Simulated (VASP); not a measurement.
# Be2Sb (P6/mmm) in VASP: relaxation of cell and atoms with PBE

Aim: the relaxation of cell and atoms of Be2Sb with PBE.

Everything below comes from runs of VASP 6.6.1. Logs are shortened: lines on timing, memory, paths and dates and some standing lists are left out, and cuts for length are marked.

## Step 1: The cell of the first run

The structure is hexagonal, space group P6/mmm (No. 191). The conventional cell has a = 3.743 Å, b = 3.743 Å, c = 3.566 Å, α = 90.00°, β = 90.00°, γ = 120.00°. Be (site symmetry -6m2) has 3 Be at 2.16 Å and 6 Sb at 2.80 Å within 2.9 Å. Sb (site symmetry 6/mmm) has 12 Be at 2.80 Å and 8 Sb at 3.57 to 3.74 Å within 3.8 Å.

## Step 2: Relaxation of cell and atoms, PBE

Input file INCAR:

```
  ALGO = Normal
  EDIFF = 1E-7
  EDIFFG = -0.04
  ENCUT = 600
  GGA = PE
  GGA_COMPAT = F
  IBRION = 2
  ISIF = 3
  ISMEAR = 0
  LASPH = T
  LCHARG = F
  LREAL = F
  LWAVE = F
  NELM = 120
  NELMIN = 4
  NSW = 90
  PREC = Accurate
  SIGMA = 0.1
```

Input file KPOINTS:

```
k-points
0
Gamma
  6 6 6
```

Input file POSCAR:

```
Be2Sb
1.0
    3.7429677552      0.0000000000      0.0000000000
   -1.8714838776      3.2415051615      0.0000000000
    0.0000000000      0.0000000000      3.5660355576
Be Sb
2 1
Direct
    0.3333333333      0.6666666667      0.5000000000
    0.6666666667      0.3333333333      0.5000000000
    0.0000000000      0.0000000000      0.0000000000
```

Potentials or basis: VASP PAW PBE potentials, release 64 (Be, Sb).

Started as:

```bash
$ cat potpaw_PBE.64/Be/POTCAR potpaw_PBE.64/Sb/POTCAR > POTCAR
$ mpirun -np 1 vasp_std > vasp.out
```

OUTCAR:

```text
EDIFF = 1E-7
   EDIFFG = -0.04
   ENCUT = 600
   GGA = PE
   IBRION = 2
   ISIF = 3
   ISMEAR = 0
   LASPH = T
   LREAL = F
   NELM = 120
   NELMIN = 4
   NSW = 90
   PREC = Accurate

 ion  position               nearest neighbor table
   1  0.333  0.667  0.500-   2 2.16   2 2.16   2 2.16   3 2.80   3 2.80   3 2.80   3 2.80   3 2.80
                             3 2.80
   2  0.667  0.333  0.500-   1 2.16   1 2.16   1 2.16   3 2.80   3 2.80   3 2.80   3 2.80   3 2.80
                             3 2.80
   3  0.000  0.000  0.000-   1 2.80   2 2.80   1 2.80   2 2.80   1 2.80   1 2.80   2 2.80   2 2.80
                             2 2.80   2 2.80   1 2.80   1 2.80

  LATTYP: Found a hexagonal cell.
 ALAT       =     3.7429677552
 C/A-ratio  =     0.9527294358

  Lattice vectors:

 A1 = (   3.7429677552,   0.0000000000,   0.0000000000)
 A2 = (  -1.8714838776,   3.2415051615,   0.0000000000)
 A3 = (   0.0000000000,   0.0000000000,   3.5660355576)

Analysis of symmetry for initial positions (statically):
=====================================================================
 Subroutine PRICEL returns:
 Original cell was already a primitive cell.

 Routine SETGRP: Setting up the symmetry group for a
 hexagonal supercell.

 Subroutine GETGRP returns: Found 24 space group operations
 (whereof 24 operations were pure point group operations)
 out of a pool of 24 trial point group operations.

The static configuration has the point symmetry D_6h.

Analysis of symmetry for dynamics (positions and initial velocities):
=====================================================================
 Subroutine PRICEL returns:
 Original cell was already a primitive cell.

 Routine SETGRP: Setting up the symmetry group for a
 hexagonal supercell.

 Subroutine GETGRP returns: Found 24 space group operations
 (whereof 24 operations were pure point group operations)
 out of a pool of 24 trial point group operations.

The dynamic configuration has the point symmetry D_6h.

 Subroutine INISYM returns: Found 24 space group operations
 (whereof 24 operations are pure point group operations),
 and found     1 'primitive' translations

----------------------------------------------------------------------------------------

                                     Primitive cell
[... 157 lines left out ...]
  energy-cutoff  :      600.00
  volume of cell :       43.27
      direct lattice vectors                 reciprocal lattice vectors
     3.742967755  0.000000000  0.000000000     0.267167677  0.154249330  0.000000000
    -1.871483878  3.241505162  0.000000000     0.000000000  0.308498660  0.000000000
     0.000000000  0.000000000  3.566035558     0.000000000  0.000000000  0.280423452

 POSITION                                       TOTAL-FORCE (eV/Angst)
 -----------------------------------------------------------------------------------
     -0.00000      2.16100      1.78302        -0.000000      0.000000      0.000000
      1.87148      1.08050      1.78302         0.000000     -0.000000      0.000000
      0.00000      0.00000      0.00000         0.000000      0.000000      0.000000
 -----------------------------------------------------------------------------------
    total drift:                                0.000000     -0.000000      0.000000

  FREE ENERGIE OF THE ION-ELECTRON SYSTEM (eV)
  ---------------------------------------------------
  free  energy   TOTEN  =       -10.0625502339 eV

  energy  without entropy=      -10.0516270161  energy(sigma->0) =      -10.05708863

--------------------------------------- Ionic step        2  -------------------------------------------

 number of electron       9.0000000 magnetization

 Free energy of the ion-electron system (eV)
  ---------------------------------------------------
  ext. energy  EPLUGINS =         0.00000000
  ---------------------------------------------------
  free energy    TOTEN  =       -10.06614679 eV

  energy without entropy =      -10.05475495  energy(sigma->0) =      -10.06045087

 E-fermi :   8.1011     XC(G=0): -10.3490

 val. band max:        8.0863671714   @ k =   0.0000   0.0000   0.1667
 cond. band min:       8.1243371149   @ k =   0.3333   0.1667   0.3333
 fundamental gap:      0.0379699435
 Fermi energy:         8.1011349807

 k-point     1 :       0.0000    0.0000    0.0000
  band No.  band energies     occupation
      1      -4.7061      2.00000
      2       5.7684      2.00000
      3       7.7424      2.00000
      4       7.7424      2.00000
      5       8.3040      0.00411
      6       8.5396      0.00000
      7       8.5396      0.00000
      8      12.0981      0.00000
[... 243 lines left out ...]
 k-point    24 :       0.3333   -0.0000    0.5000
  band No.  band energies     occupation
      1      -1.5759      2.00000
      2       0.9759      2.00000
      3       4.1829      2.00000
      4       5.4145      2.00000
      5       7.6754      2.00000
      6       8.3991      0.00003
      7      10.2956      0.00000
      8      10.8581      0.00000

 [... further k-points ...]

------------------------ aborting loop because EDIFF is reached ----------------------------------------

  FORCE on cell =-STRESS in cart. coord.  units (eV):
  Direction    XX          YY          ZZ          XY          YZ          ZX
  --------------------------------------------------------------------------------------
  -------------------------------------------------------------------------------------
  Total        0.0399732      0.0399732     -0.0512885     -0.0000000     -0.0000000      0.0000000
  in kB        1.4632678      1.4632678     -1.8774791     -0.0000000     -0.0000000      0.0000000
  external PRESSURE =       0.3496855 kB  Pullay stress =       0.0000000 kB

 VOLUME and BASIS-vectors are now :
 -----------------------------------------------------------------------------
  energy-cutoff  :      600.00
  volume of cell :       43.77
      direct lattice vectors                 reciprocal lattice vectors
     3.769580211  0.000000000  0.000000000     0.265281528  0.153160362 -0.000000000
    -1.884790106  3.264552225 -0.000000000    -0.000000000  0.306320724 -0.000000000
     0.000000000  0.000000000  3.556629164    -0.000000000  0.000000000  0.281165102

 POSITION                                       TOTAL-FORCE (eV/Angst)
 -----------------------------------------------------------------------------------
     -0.00000      2.17637      1.77831         0.000000     -0.000000      0.000000
      1.88479      1.08818      1.77831        -0.000000      0.000000     -0.000000
      0.00000      0.00000      0.00000         0.000000     -0.000000      0.000000
 -----------------------------------------------------------------------------------
    total drift:                                0.000000     -0.000000      0.000000

  FREE ENERGIE OF THE ION-ELECTRON SYSTEM (eV)
  ---------------------------------------------------
  free  energy   TOTEN  =       -10.0661467916 eV

  energy  without entropy=      -10.0547549486  energy(sigma->0) =      -10.06045087

 reached required accuracy - stopping structural energy minimisation
```

Run time: 18 s. Hardware: 1 thread of Intel Xeon (Emerald Rapids), shared host; peak memory 0.17 GiB.

What came out:

```yaml
Free_energy: -10.0661 eV
Relaxed_volume: 14.59 Å³/atom
Relaxed_cell: a = 3.770 Å, b = 3.770 Å, c = 3.557 Å, α = 90.00°, β = 90.00°, γ = 120.00°
Space_group_after_relaxing_to_0.1_Å: P6/mmm (No. 191)
Energy_gained_by_relaxing: 1.2 meV/atom
Ionic_steps: 2
Pressure_after_relaxing: 0.0 GPa
Band_gap_on_the_k_mesh: zero (an odd number of electrons rules out a gap without spin polarisation)
```

Stress tensor (GPa, compression positive):
```
 0.15  0.00  0.00
 0.00  0.15  0.00
 0.00  0.00 -0.19
```

Step by step:
| step | energy change (eV) | largest force (eV/Å) | pressure (GPa) | volume (Å³) |
| --- | --- | --- | --- | --- |
| 1 | 0.0000 | 0.0000 | 0.89 | 43.27 |
| 2 | -0.0036 | 0.0000 | 0.03 | 43.77 |

Final structure:
```
Be Sb
1.0
     3.76958    0.00000    0.00000
    -1.88479    3.26455    0.00000
     0.00000    0.00000    3.55663
Be Sb
2 1
Direct
  0.33333 0.66667 0.50000
  0.66667 0.33333 0.50000
  0.00000 0.00000 0.00000
```

Caveat: spin-orbit coupling is left out, which moves the levels of the heavy elements.

The gap in the log of VASP goes by the Fermi energy; the results here count the filled bands.